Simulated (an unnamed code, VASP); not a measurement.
## Two plane-wave programs on KAg3

```
K Ag
1.0
     7.47559    0.00000    0.00000
    -3.73780    6.47405    0.00000
     0.00000    0.00000    4.71782
K Ag
2 6
Direct
  0.33333 0.66667 0.25000
  0.66667 0.33333 0.75000
  0.87310 0.74619 0.25000
  0.12690 0.87310 0.75000
  0.25381 0.12690 0.25000
  0.12690 0.25381 0.75000
  0.87310 0.12690 0.25000
  0.74619 0.87310 0.75000
```

Alike in both runs: functional PBE; k mesh 6 × 6 × 8; occupations gaussian, width 0.1 eV; no spin polarisation.

The unnamed code relaxed the structure, and its values are those at the end. VASP's run is a single point on that final structure, the one shown.

|  | VASP | unnamed code |
| --- | --- | --- |
| version | VASP 6.6.1 | unnamed code |
| potentials or method | VASP PAW PBE potentials, release 64 (K_sv, Ag) | scalar-relativistic, plane waves, PAW |
| plane-wave cutoff (eV) | 520 | 420 |
| valence electrons in the cell | 84 | 132 |

|  | VASP | unnamed code | unnamed code less VASP |
| --- | --- | --- | --- |
| gap on the k mesh at the Fermi level (eV) | none | none | - |
| pressure (GPa) | 0.0 | 0.0 | +0.04 |
| rms of the force components (eV/Å) | 0.006 | 0.001 | -0.0049 |

A gap of «none» marks a metal or a gap that the smearing closes. VASP's potentials hold 84 valence electrons a cell and the unnamed code's 132, so a difference there can come from the potentials and not from the codes.

How long it took:

|  | unnamed code | VASP |
| --- | --- | --- |
| wall time | 193 s | not given |
| run on | 1 thread | 1 core |
| processor | Arm Neoverse V2 | Intel Xeon Platinum 8488C (Sapphire Rapids) |
| launch command | `dft run input.yaml --threads 1 --pin off --max-ram 2560MiB --backend cpu --events-out ev --progress --plain --runs-dir out` | `mpirun -np 1 vasp_std > vasp.out` |

Each run was timed once on a shared host, so it is rough. The unnamed code's time covers its whole relaxation, of 6 steps. The unnamed code was a development build. These times show the scale of the cost.
